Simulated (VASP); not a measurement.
# CdTe (zincblende type) (F-43m) in VASP: single point with LDA

Aim: the single point of CdTe (zincblende type) with LDA.

Program: VASP 6.6.1. These are calculated values, not measurements. Logs are shortened: lines on timing, memory, paths and dates and some standing lists are left out, and cuts for length are marked.

## Step 1: The cell of the first run

It takes space group F-43m (No. 216, cubic). The conventional cell has a = 6.277 Å, b = 6.277 Å, c = 6.277 Å, α = 90.00°, β = 90.00°, γ = 90.00°. Within 3.6 Å of Cd (site symmetry -43m) lie 4 Te at 2.72 Å. Within 3.6 Å of Te (site symmetry -43m) lie 4 Cd at 2.72 Å.

## Step 2: Single point, LDA (30.91 Å³/atom)

Contents of INCAR:

```
ALGO     = Normal         # electronic algorithm
EDIFF    = 1E-6           # SCF threshold, eV
ENCUT    = 500            # plane-wave cutoff, eV
GGA_COMPAT= F            
ISIF     = 2              # what is computed and relaxed
ISMEAR   = -1             # smearing method
LASPH    = T              # aspherical terms in the spheres
LCHARG   = T              # write CHGCAR
LELF     = T              # ELF
LREAL    = F              # projectors in reciprocal space
LVHAR    = T            
LWAVE    = F              # write WAVECAR
NBANDS   = 16             # bands
NELM     = 120            # most SCF steps
PREC     = Accurate       # precision mode
SIGMA    = 0.05           # smearing width, eV
```

Contents of KPOINTS:

```
k-points
0
Gamma
  12 12 12
```

Contents of POSCAR:

```
CdTe
1.0
    0.0000000000      3.1382987807      3.1382987807
    3.1382987807      0.0000000000      3.1382987807
    3.1382987807      3.1382987807      0.0000000000
Cd Te
1 1
Direct
    0.0000000000      0.0000000000      0.0000000000
    0.2500000000      0.2500000000      0.2500000000
```

Potentials or basis: VASP PAW LDA potentials, release 64 (Cd, Te).

The run is started by

```console
$ cat potpaw_LDA.64/Cd/POTCAR potpaw_LDA.64/Te/POTCAR > POTCAR
$ mpirun -np 1 vasp_std > vasp.out
```

OUTCAR:

```text
EDIFF = 1E-6
   ENCUT = 500
   ISIF = 2
   ISMEAR = -1
   LASPH = T
   LREAL = F
   NELM = 120
   PREC = Accurate

 ion  position               nearest neighbor table
   1  0.000  0.000  0.000-   2 2.72   2 2.72   2 2.72   2 2.72
   2  0.250  0.250  0.250-   1 2.72   1 2.72   1 2.72   1 2.72

  LATTYP: Found a face centered cubic cell.
 ALAT       =     6.2765975614

  Lattice vectors:

 A1 = (   0.0000000000,   3.1382987807,   3.1382987807)
 A2 = (   3.1382987807,   0.0000000000,   3.1382987807)
 A3 = (   3.1382987807,   3.1382987807,   0.0000000000)

Analysis of symmetry for initial positions (statically):
=====================================================================
 Subroutine PRICEL returns:
 Original cell was already a primitive cell.

 Routine SETGRP: Setting up the symmetry group for a
 face centered cubic supercell.

 Subroutine GETGRP returns: Found 24 space group operations
 (whereof 24 operations were pure point group operations)
 out of a pool of 48 trial point group operations.

The static configuration has the point symmetry T_d .

Analysis of symmetry for dynamics (positions and initial velocities):
=====================================================================
 Subroutine PRICEL returns:
 Original cell was already a primitive cell.

 Routine SETGRP: Setting up the symmetry group for a
 face centered cubic supercell.

 Subroutine GETGRP returns: Found 24 space group operations
 (whereof 24 operations were pure point group operations)
 out of a pool of 48 trial point group operations.

The dynamic configuration has the point symmetry T_d .

 Subroutine INISYM returns: Found 24 space group operations
 (whereof 24 operations are pure point group operations),
 and found     1 'primitive' translations

----------------------------------------------------------------------------------------

                                     Primitive cell

  volume of cell :      61.8177

  direct lattice vectors                    reciprocal lattice vectors
     0.000000000  3.138298781  3.138298781    -0.159321988  0.159321988  0.159321988
     3.138298781  0.000000000  3.138298781     0.159321988 -0.159321988  0.159321988
     3.138298781  3.138298781  0.000000000     0.159321988  0.159321988 -0.159321988

  length of vectors
[... 71 lines left out ...]
   NGXF,Y,Z  is equivalent  to a cutoff of  23.97, 23.97, 23.97 a.u.
 SYSTEM =  unknown system
   PREC   = accura    normal or accurate (medium, high low for compatibility)
   ISTART =      0    job   : 0-new  1-cont  2-samecut
   ICHARG =      2    charge: 1-file 2-atom 10-const
   ISPIN  =      1    spin polarized calculation?
   LNONCOLLINEAR =      F non collinear calculations
   LSORBIT =      F    spin-orbit coupling
   LASPH  =      T    aspherical Exc in radial PAW
   ENCUT  =  500.0 eV  36.75 Ry    6.06 a.u.   8.09  8.09  8.09*2*pi/ulx,y,z
   NELM   =    120;   NELMIN=  2; NELMDL= -5     # of ELM steps
   EDIFF  = 0.1E-05   stopping-criterion for ELM
   LREAL  =      F    real-space projection
   EDIFFG = 0.1E-04   stopping-criterion for IOM
   NSW    =      0    number of steps for IOM
   IBRION =     -1    ionic relax: 0-MD 1-quasi-New 2-CG
   NFREE  =      0    steps in history (QN), initial steepest desc. (CG)
   ISIF   =      2    stress and relaxation
   ISYM   =      2    0-nonsym 1-usesym 2-fastsym
   POTIM  = 0.5000    time-step for ionic-motion
   TEBEG  =    0.0;   TEEND  =   0.0 temperature during run
   PSTRESS=    0.0 pullay stress
   NELECT =      18.0000    total number of electrons
   NUPDOWN=      -1.0000    fix difference up-down
   EMIN   =  10.00;   EMAX   =-10.00  energy-range for DOS
   EFERMI =   0.00;   METHOD = LEGACY
   ISMEAR =    -1;   SIGMA  =   0.05  broadening in eV -4-tet -1-fermi 0-gaus
   EFERMI_NEDOS =   21; number of points for ismear=-14 and -15
   IALGO  =     38    algorithm
   IMIX   =      4    mixing-type and parameters
     AMIX     =   0.40;   BMIX     =  1.00
     AMIX_MAG =   1.60;   BMIX_MAG =  1.00
  volume/ion in A,a.u.               =      30.91       208.58
  Fermi-wavevector in a.u.,A,eV,Ry     =   1.085079  2.050502 16.019453  1.177397
  Thomas-Fermi vector in A             =   2.221184
   LORBIT       =      0    0 simple, 1 ext, 2 COOP (PROOUT), +10 PAW based schemes
   GGA     = CA    functional components
   LHFCALC =     F    Hartree Fock is set to
   AEXX    =    0.0000 exact exchange contribution
   IVDW    =     0    specifies the selected vdW correction
   LEPSILON=     F    determine dielectric tensor
   LRPA    =     F    only Hartree local field effects (RPA)
 non-spin polarized calculation
  energy-cutoff  :      500.00
  volume of cell :       61.82
 maximum number of plane-waves:      1592
   NGX = 17   NGY = 17   NGZ = 17

 number of electron      17.9999992 magnetization

 Free energy of the ion-electron system (eV)
  ---------------------------------------------------
  ext. energy  EPLUGINS =         0.00000000
  ---------------------------------------------------
  free energy    TOTEN  =        -6.00494872 eV

  energy without entropy =       -6.00494805  energy(sigma->0) =       -6.00494838

 E-fermi :   3.5778     XC(G=0):  -9.3666

 val. band max:        3.0992554200   @ k =   0.0000   0.0000   0.0000
 cond. band min:       3.9511422040   @ k =   0.0000   0.0000   0.0000
 fundamental gap:      0.8518867840
 Fermi energy:         3.5778449680

 k-point     1 :       0.0000    0.0000    0.0000
  band No.  band energies     occupation
      1      -8.7428      2.00000
      2      -5.5806      2.00000
      3      -5.5806      2.00000
      4      -5.5806      2.00000
      5      -5.2378      2.00000
      6      -5.2378      2.00000
[... 433 lines left out ...]
      3      -5.4671      2.00000
      4      -5.2488      2.00000
      5      -5.2327      2.00000
      6      -4.7469      2.00000
[... 8 lines left out ...]
     15      12.5856      0.00000
     16      12.9799      0.00000

 [... further k-points ...]
[... 5 lines left out ...]
  --------------------------------------------------------------------------------------
  -------------------------------------------------------------------------------------
  Total        1.4274038      1.4274038      1.4274038      0.0000000     -0.0000000     -0.0000000
  in kB       36.9951321     36.9951321     36.9951321      0.0000000     -0.0000000     -0.0000000
  external PRESSURE =      36.9951321 kB  Pullay stress =       0.0000000 kB

 VOLUME and BASIS-vectors are now :
 -----------------------------------------------------------------------------
  energy-cutoff  :      500.00
  volume of cell :       61.82
      direct lattice vectors                 reciprocal lattice vectors
     0.000000000  3.138298781  3.138298781    -0.159321988  0.159321988  0.159321988
     3.138298781  0.000000000  3.138298781     0.159321988 -0.159321988  0.159321988
     3.138298781  3.138298781  0.000000000     0.159321988  0.159321988 -0.159321988

 POSITION                                       TOTAL-FORCE (eV/Angst)
 -----------------------------------------------------------------------------------
      0.00000      0.00000      0.00000         0.000000      0.000000      0.000000
      1.56915      1.56915      1.56915        -0.000000     -0.000000     -0.000000
 -----------------------------------------------------------------------------------
    total drift:                               -0.000000     -0.000000     -0.000000

  FREE ENERGIE OF THE ION-ELECTRON SYSTEM (eV)
  ---------------------------------------------------
  free  energy   TOTEN  =        -6.0049487171 eV

  energy  without entropy=       -6.0049480461  energy(sigma->0) =       -6.00494838
```

OSZICAR:

```text
N       E                     dE             d eps       ncg     rms          rms(c)
DAV:   1     0.100127067443E+03    0.10013E+03   -0.83170E+03  2360   0.961E+02
DAV:   2    -0.274876539681E+01   -0.10288E+03   -0.97680E+02  2760   0.237E+02
DAV:   3    -0.621872388135E+01   -0.34700E+01   -0.34647E+01  2808   0.455E+01
DAV:   4    -0.625072446910E+01   -0.32001E-01   -0.31999E-01  3432   0.390E+00
DAV:   5    -0.625084968085E+01   -0.12521E-03   -0.12521E-03  2960   0.197E-01    0.694E+00
DAV:   6    -0.603013390260E+01    0.22072E+00   -0.37248E-01  2952   0.828E+00    0.543E+00
DAV:   7    -0.600697118033E+01    0.23163E-01   -0.10343E-01  2920   0.222E+00    0.186E+00
DAV:   8    -0.600520681292E+01    0.17644E-02   -0.11730E-02  2552   0.132E+00    0.470E-01
DAV:   9    -0.600495756080E+01    0.24925E-03   -0.82768E-04  2976   0.329E-01    0.137E-01
DAV:  10    -0.600494706214E+01    0.10499E-04   -0.89851E-05  2824   0.799E-02    0.575E-02
DAV:  11    -0.600494958623E+01   -0.25241E-05   -0.22960E-05  3160   0.489E-02    0.274E-02
DAV:  12    -0.600494871709E+01    0.86913E-06   -0.17939E-06  2264   0.150E-02
   1 F= -.60049487E+01 E0= -.60049484E+01  d E =-.670982E-06
```

stdout:

```text
POSCAR found type information on POSCAR CdTe
 POSCAR found :  2 types and       2 ions
 scaLAPACK will be used
 LDA part: xc-table for (Slater(with rela. corr.)+CA(PZ))
 , standard interpolation
 POSCAR, INCAR and KPOINTS ok, starting setup
 FFT: planning ... GRIDC
 FFT: planning ... GRID_SOFT
 FFT: planning ... GRID
 WAVECAR not read
 entering main loop
```

Wall time 49 s (1 thread of Intel Xeon (Emerald Rapids), shared host); peak memory 0.2 GiB.

What came out:

```
Free energy            : -6.0049 eV
Pressure               : 3.7 GPa
Band gap on the k mesh : 0.85 eV
```

Caveat: the cell stands under pressure; spin-orbit coupling is left out, which moves the levels of the heavy elements.
